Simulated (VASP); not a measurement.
Input of a VASP 6.6.1 run:

INCAR

```
PREC = Accurate
ENCUT = 700
EDIFF = 1E-6
ISMEAR = 0
SIGMA = 0.05
LREAL = F
LASPH = T
NELM = 120
ALGO = Normal
ISIF = 2
LWAVE = F
LCHARG = F
NBANDS = 22
GGA_COMPAT = F
```

The input KPOINTS:

```
regular mesh
0
Gamma
  12 12 6
```

The input POSCAR:

```
NiO2
1.0
    2.6872726493      0.0000000000      0.0000000000
   -1.3436363247      2.3272463812      0.0000000000
    0.0000000000      0.0000000000      4.4458238710
Ni O
1 2
Direct
    0.0000000000      0.0000000000      0.5000000000
    0.6666666667      0.3333333333      0.7186230907
    0.3333333333      0.6666666667      0.2813769093
```

Potentials or basis: VASP PAW LDA potentials, release 64 (Ni_sv_GW, O).

Run with:

```console
$ cat potpaw_LDA.64/Ni_sv_GW/POTCAR potpaw_LDA.64/O/POTCAR > POTCAR
$ mpirun -np 1 vasp_std > vasp.out
```

(1) What does it give for the largest force?

(2) Predict the pressure.

Results:

(1) 0.184 eV/Å.

(2) 6.7 GPa.

Caveat: the stress differs along the axes, from -4 to 12 GPa; the run has no spin polarisation.

Cost: the LDA single point behind this (3 atoms in its input) needed 45 s of wall time on one MPI rank of Intel Xeon 6975P-C (Granite Rapids). The host was shared with other jobs, which can slow a run.
